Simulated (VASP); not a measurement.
# B2N2O (Cmc2_1) in VASP: single point with PBE

Aim: the single point of B2N2O with PBE.

Everything below comes from runs of VASP 6.6.1. Logs are shortened: lines on timing, memory, paths and dates and some standing lists are left out, and cuts for length are marked.

**1. The cell of the first run**

The structure is orthorhombic, space group Cmc2_1 (No. 36). The conventional cell has a = 7.822 Å, b = 4.841 Å, c = 4.277 Å, α = 90.00°, β = 90.00°, γ = 90.00°. Within 1.9 Å of B (site symmetry 1) lie 1 O at 1.44 Å and 3 N at 1.50 to 1.55 Å. N (site symmetry 1) has 3 B at 1.50 to 1.55 Å within 2.0 Å. O (site symmetry m) has 2 B at 1.44 Å within 1.9 Å.

**2. Single point, PBE**

Input file INCAR:

```
SYSTEM = B2N2O
ALGO = Normal
EDIFF = 1E-6
ENCUT = 600
GGA = PE
GGA_COMPAT = .FALSE.
ISIF = 2
ISMEAR = -1
LASPH = .TRUE.
LCHARG = .TRUE.
LELF = .TRUE.
LREAL = .FALSE.
LVHAR = .TRUE.
LWAVE = .FALSE.
NBANDS = 33
NELM = 120
PREC = Accurate
SIGMA = 0.1258
```

Input file KPOINTS:

```
k-points
0
G
  5 5 4
  0 0 0
```

Input file POSCAR:

```
B2N2O
1.0
    3.9112340000      2.4206930000      0.0000000000
    3.9112340000     -2.4206930000      0.0000000000
    0.0000000000      0.0000000000     -4.2770140000
B N O
4 4 2
Direct
    0.3272000000      0.0254000000      0.7102000000
    0.6728000000      0.9746000000      0.2102000000
    0.9746000000      0.6728000000      0.7102000000
    0.0254000000      0.3272000000      0.2102000000
    0.3390000000      0.0970000000      0.3580000000
    0.6610000000      0.9030000000      0.8580000000
    0.9030000000      0.6610000000      0.3580000000
    0.0970000000      0.3390000000      0.8580000000
    0.2140000000      0.7860000000      0.7700000000
    0.7860000000      0.2140000000      0.2700000000
```

Potentials or basis: VASP PAW PBE potentials, release 64 (B, N, O).

Started as:

```sh
cat potpaw_PBE.64/B/POTCAR potpaw_PBE.64/N/POTCAR potpaw_PBE.64/O/POTCAR > POTCAR
mpirun -np 1 vasp_std > vasp.out
```

OUTCAR:

```text
SYSTEM = B2N2O
   EDIFF = 1E-6
   ENCUT = 600
   GGA = PE
   ISIF = 2
   ISMEAR = -1
   LASPH = .TRUE.
   LREAL = .FALSE.
   NELM = 120
   PREC = Accurate

 ion  position               nearest neighbor table
   1  0.327  0.025  0.710-   9 1.44   8 1.50   6 1.52   5 1.55
   2  0.673  0.975  0.210-  10 1.44   7 1.50   5 1.52   6 1.55
   3  0.975  0.673  0.710-   9 1.44   6 1.50   8 1.52   7 1.55
   4  0.025  0.327  0.210-  10 1.44   5 1.50   7 1.52   8 1.55
   5  0.339  0.097  0.358-   4 1.50   2 1.52   1 1.55
   6  0.661  0.903  0.858-   3 1.50   1 1.52   2 1.55
   7  0.903  0.661  0.358-   2 1.50   4 1.52   3 1.55
   8  0.097  0.339  0.858-   1 1.50   3 1.52   4 1.55
   9  0.214  0.786  0.770-   1 1.44   3 1.44
  10  0.786  0.214  0.270-   2 1.44   4 1.44

  LATTYP: Found a base centered orthorhombic cell.
 ALAT       =     4.8413860000
 B/A-ratio  =     1.6157497047
 C/A-ratio  =     0.8834275970

  Lattice vectors:

 A1 = (  -3.9112340000,   2.4206930000,   0.0000000000)
 A2 = (   3.9112340000,   2.4206930000,   0.0000000000)
 A3 = (   0.0000000000,   0.0000000000,  -4.2770140000)

Analysis of symmetry for initial positions (statically):
=====================================================================
 Subroutine PRICEL returns:
 Original cell was already a primitive cell.

 Routine SETGRP: Setting up the symmetry group for a
 base centered orthorhombic supercell.

 Subroutine GETGRP returns: Found  4 space group operations
 (whereof  2 operations were pure point group operations)
 out of a pool of  8 trial point group operations.

The static configuration has the point symmetry C_1h.
 The point group associated with its full space group is C_2v.

Analysis of symmetry for dynamics (positions and initial velocities):
=====================================================================
 Subroutine PRICEL returns:
 Original cell was already a primitive cell.

 Routine SETGRP: Setting up the symmetry group for a
 base centered orthorhombic supercell.

 Subroutine GETGRP returns: Found  4 space group operations
 (whereof  2 operations were pure point group operations)
 out of a pool of  8 trial point group operations.

The dynamic configuration has the point symmetry C_1h.
 The point group associated with its full space group is C_2v.

 Subroutine INISYM returns: Found  4 space group operations
 (whereof  2 operations are pure point group operations),
 and found     1 'primitive' translations

----------------------------------------------------------------------------------------

                                     Primitive cell

  volume of cell :      80.9887

  direct lattice vectors                    reciprocal lattice vectors
     3.911234000  2.420693000  0.000000000     0.127836892  0.206552421  0.000000000
     3.911234000 -2.420693000  0.000000000     0.127836892 -0.206552421  0.000000000
     0.000000000  0.000000000 -4.277014000     0.000000000  0.000000000 -0.233807979

  length of vectors
     4.599728905  4.599728905  4.277014000     0.242911864  0.242911864  0.233807979

  position of ions in fractional coordinates (direct lattice)
     0.327200000  0.025400000  0.710200000
     0.672800000  0.974600000  0.210200000
     0.974600000  0.672800000  0.710200000
     0.025400000  0.327200000  0.210200000
     0.339000000  0.097000000  0.358000000
     0.661000000  0.903000000  0.858000000
     0.903000000  0.661000000  0.358000000
     0.097000000  0.339000000  0.858000000
     0.214000000  0.786000000  0.770000000
     0.786000000  0.214000000  0.270000000

  ion indices of the primitive-cell ions
   primitive index   ion index
                 1           1
                 2           2
                 3           3
                 4           4
                 5           5
                 6           6
                 7           7
                 8           8
                 9           9
                10          10

----------------------------------------------------------------------------------------

 KPOINTS: k-points

Automatic generation of k-mesh.
 Grid dimensions read from file:
 generate k-points for:    5    5    4

 Generating k-lattice:

  Cartesian coordinates                     Fractional coordinates (reciprocal lattice)
     0.025567378  0.041310484  0.000000000     0.200000000  0.000000000  0.000000000
     0.025567378 -0.041310484  0.000000000     0.000000000  0.200000000  0.000000000
     0.000000000  0.000000000 -0.058451995     0.000000000  0.000000000  0.250000000

  Length of vectors
     0.048582373  0.048582373  0.058451995

  Shift w.r.t. Gamma in fractional coordinates (k-lattice)
     0.000000000  0.000000000  0.000000000

 Subroutine IBZKPT returns following result:
 ===========================================

 Found     27 irreducible k-points:

 Following reciprocal coordinates:
            Coordinates               Weight
  0.000000  0.000000  0.000000      1.000000
  0.200000  0.000000  0.000000      4.000000
  0.400000  0.000000  0.000000      4.000000
  0.200000  0.200000  0.000000      2.000000
  0.400000  0.200000  0.000000      4.000000
 -0.400000  0.200000  0.000000      4.000000
[... 16 lines left out ...]
  0.400000  0.200000  0.500000      4.000000
 -0.400000  0.200000  0.500000      4.000000
 [... further k-points ...]
   k-points           NKPTS =     27   k-points in BZ     NKDIM =     27   number of bands    NBANDS=     33
   number of dos      NEDOS =    301   number of ions     NIONS =     10
   total plane-waves  NPLWV =  57600
   dimension x,y,z NGX =    40 NGY =   40 NGZ =   36
   dimension x,y,z NGXF=    80 NGYF=   80 NGZF=   72
   ions per type =               4   4   2
   NGX,Y,Z   is equivalent  to a cutoff of  14.46, 14.46, 13.99 a.u.
   NGXF,Y,Z  is equivalent  to a cutoff of  28.91, 28.91, 27.99 a.u.
 SYSTEM =  B2N2O
   PREC   = accura    normal or accurate (medium, high low for compatibility)
   ISTART =      0    job   : 0-new  1-cont  2-samecut
   ICHARG =      2    charge: 1-file 2-atom 10-const
   ISPIN  =      1    spin polarized calculation?
   LNONCOLLINEAR =      F non collinear calculations
   LSORBIT =      F    spin-orbit coupling
   LASPH  =      T    aspherical Exc in radial PAW
   ENCUT  =  600.0 eV  44.10 Ry    6.64 a.u.   9.19  9.19  8.54*2*pi/ulx,y,z
   NELM   =    120;   NELMIN=  2; NELMDL= -5     # of ELM steps
   EDIFF  = 0.1E-05   stopping-criterion for ELM
   LREAL  =      F    real-space projection
   EDIFFG = 0.1E-04   stopping-criterion for IOM
   NSW    =      0    number of steps for IOM
   IBRION =     -1    ionic relax: 0-MD 1-quasi-New 2-CG
   NFREE  =      0    steps in history (QN), initial steepest desc. (CG)
   ISIF   =      2    stress and relaxation
   ISYM   =      2    0-nonsym 1-usesym 2-fastsym
   POTIM  = 0.5000    time-step for ionic-motion
   TEBEG  =    0.0;   TEEND  =   0.0 temperature during run
   PSTRESS=    0.0 pullay stress
   NELECT =      44.0000    total number of electrons
   NUPDOWN=      -1.0000    fix difference up-down
   EMIN   =  10.00;   EMAX   =-10.00  energy-range for DOS
   EFERMI =   0.00;   METHOD = LEGACY
   ISMEAR =    -1;   SIGMA  =   0.13  broadening in eV -4-tet -1-fermi 0-gaus
   EFERMI_NEDOS =   21; number of points for ismear=-14 and -15
   IALGO  =     38    algorithm
   IMIX   =      4    mixing-type and parameters
     AMIX     =   0.40;   BMIX     =  1.00
     AMIX_MAG =   1.60;   BMIX_MAG =  1.00
  volume/ion in A,a.u.               =       8.10        54.65
  Fermi-wavevector in a.u.,A,eV,Ry     =   1.335829  2.524352 24.278783  1.784440
  Thomas-Fermi vector in A             =   2.464503
   LORBIT       =      0    0 simple, 1 ext, 2 COOP (PROOUT), +10 PAW based schemes
   GGA     = PE    functional components
   LHFCALC =     F    Hartree Fock is set to
   AEXX    =    0.0000 exact exchange contribution
   IVDW    =     0    specifies the selected vdW correction
   LEPSILON=     F    determine dielectric tensor
   LRPA    =     F    only Hartree local field effects (RPA)
 non-spin polarized calculation
  energy-cutoff  :      600.00
  volume of cell :       80.99
 maximum number of plane-waves:      2731
 NGX is ok and might be reduce to    40
   NGX = 19   NGY = 19   NGZ = 17

 number of electron      43.9999995 magnetization

 Free energy of the ion-electron system (eV)
  ---------------------------------------------------
  ext. energy  EPLUGINS =         0.00000000
  ---------------------------------------------------
  free energy    TOTEN  =       -77.32362620 eV

  energy without entropy =      -77.08866454  energy(sigma->0) =      -77.20614537

 E-fermi :   2.7732     XC(G=0): -10.7475

 val. band max:        2.7607447525   @ k =   0.2000   0.0000   0.0000
 cond. band min:       2.7841490420   @ k =   0.0000   0.0000   0.0000
 fundamental gap:      0.0234042895
 Fermi energy:         2.7732162865

 k-point     1 :       0.0000    0.0000    0.0000
  band No.  band energies     occupation
      1     -17.1930      2.00000
      2     -15.9613      2.00000
      3     -13.5619      2.00000
      4     -11.8466      2.00000
      5     -11.4097      2.00000
      6     -11.3837      2.00000
[... 25 lines left out ...]
     32      15.2448      0.00000
     33      15.9994      0.00000

 k-point     2 :       0.2000    0.0000    0.0000
  band No.  band energies     occupation
      1     -17.0646      2.00000
      2     -15.9830      2.00000
      3     -13.6399      2.00000
      4     -12.6291      2.00000
      5     -11.3205      2.00000
      6     -10.8940      2.00000
[... 25 lines left out ...]
     32      15.2866      0.00000
     33      15.8790      0.00000

 k-point     3 :       0.4000    0.0000    0.0000
  band No.  band energies     occupation
      1     -16.7855      2.00000
      2     -16.0783      2.00000
      3     -13.8100      2.00000
      4     -13.2407      2.00000
      5     -11.1155      2.00000
      6     -10.8583      2.00000
[... 25 lines left out ...]
     32      15.5073      0.00000
     33      15.7931      0.00000

 k-point     4 :       0.2000    0.2000    0.0000
  band No.  band energies     occupation
      1     -17.0094      2.00000
      2     -15.9667      2.00000
      3     -14.0614      2.00000
      4     -11.8133      2.00000
      5     -11.5550      2.00000
      6     -11.2214      2.00000
[... 25 lines left out ...]
     32      15.6195      0.00000
     33      16.4255      0.00000

 k-point     5 :       0.4000    0.2000    0.0000
  band No.  band energies     occupation
      1     -16.7582      2.00000
      2     -16.0175      2.00000
      3     -14.3953      2.00000
      4     -12.4180      2.00000
      5     -11.3581      2.00000
      6     -10.9517      2.00000
[... 604 lines left out ...]
 k-point    22 :       0.2000    0.2000    0.5000
  band No.  band energies     occupation
      1     -16.4305      2.00000
      2     -16.4305      2.00000
      3     -13.2246      2.00000
      4     -13.2246      2.00000
      5     -11.4610      2.00000
      6     -11.4610      2.00000
[... 25 lines left out ...]
     32      14.2127      0.00000
     33      16.7398      0.00000

 k-point    23 :       0.4000    0.2000    0.5000
  band No.  band energies     occupation
      1     -16.3163      2.00000
      2     -16.3163      2.00000
      3     -13.3773      2.00000
      4     -13.3773      2.00000
      5     -11.7535      2.00000
      6     -11.7535      2.00000
[... 25 lines left out ...]
     32      14.7216      0.00000
     33      16.6034      0.00000

 k-point    24 :      -0.4000    0.2000    0.5000
  band No.  band energies     occupation
      1     -16.2899      2.00000
      2     -16.2899      2.00000
      3     -13.1596      2.00000
      4     -13.1596      2.00000
      5     -12.2259      2.00000
      6     -12.2259      2.00000
[... 25 lines left out ...]
     32      15.1438      0.00000
     33      16.2371      0.00000

 [... further k-points ...]
[... 5 lines left out ...]
  --------------------------------------------------------------------------------------
  -------------------------------------------------------------------------------------
  Total        3.3647218      3.2088235      4.6141416      0.0000000      0.0000000      0.0000000
  in kB       66.5634092     63.4793150     91.2803547      0.0000000      0.0000000      0.0000000
  external PRESSURE =      73.7743596 kB  Pullay stress =       0.0000000 kB

 VOLUME and BASIS-vectors are now :
 -----------------------------------------------------------------------------
  energy-cutoff  :      600.00
  volume of cell :       80.99
      direct lattice vectors                 reciprocal lattice vectors
     3.911234000  2.420693000  0.000000000     0.127836892  0.206552421  0.000000000
     3.911234000 -2.420693000  0.000000000     0.127836892 -0.206552421  0.000000000
     0.000000000  0.000000000 -4.277014000     0.000000000  0.000000000 -0.233807979

 POSITION                                       TOTAL-FORCE (eV/Angst)
 -----------------------------------------------------------------------------------
      1.37910      0.73057     -3.03754        -0.035321     -0.093775      0.987171
      6.44337     -0.73057     -0.89903         0.035321      0.093775      0.987171
      6.44337      0.73057     -3.03754         0.035321     -0.093775      0.987171
      1.37910     -0.73057     -0.89903        -0.035321      0.093775      0.987171
      1.70530      0.58581     -1.53117         0.519788      0.781197     -0.990146
      6.11717     -0.58581     -3.66968        -0.519788     -0.781197     -0.990146
      6.11717      0.58581     -1.53117        -0.519788      0.781197     -0.990146
      1.70530     -0.58581     -3.66968         0.519788     -0.781197     -0.990146
      3.91123     -1.38464     -3.29330         0.000000      0.661595      0.005950
      3.91123      1.38464     -1.15479         0.000000     -0.661595      0.005950
 -----------------------------------------------------------------------------------
    total drift:                               -0.000000     -0.000000     -0.000111

  FREE ENERGIE OF THE ION-ELECTRON SYSTEM (eV)
  ---------------------------------------------------
  free  energy   TOTEN  =       -77.3236262031 eV

  energy  without entropy=      -77.0886645380  energy(sigma->0) =      -77.20614537
```

Run time: 2 min. Hardware: 1 thread of AMD EPYC 7R43 (Zen 3), shared host; peak memory 0.22 GiB.

What came out:

```
Free energy            : -77.3236 eV
Pressure               : 7.4 GPa
Largest force          : 1.364 eV/Å
Band gap on the k mesh : zero (bands 22 and 23 overlap by 0.21 eV)
```

Forces on the atoms (eV/Å):
```
B   -0.035 -0.094  0.987
B    0.035  0.094  0.987
B    0.035 -0.094  0.987
B   -0.035  0.094  0.987
N    0.520  0.781 -0.990
N   -0.520 -0.781 -0.990
N   -0.520  0.781 -0.990
N    0.520 -0.781 -0.990
O    0.000  0.662  0.006
O    0.000 -0.662  0.006
```

Stress tensor (GPa, compression positive):
```
6.66 0.00 0.00
0.00 6.35 0.00
0.00 0.00 9.13
```

Caveat: the k points lie up to 0.37 Å⁻¹ apart; forces of over 1 eV/Å act on the atoms, so gaps and moduli don't describe the material at rest.

The gap in the log of VASP goes by the Fermi energy; the results here count the filled bands.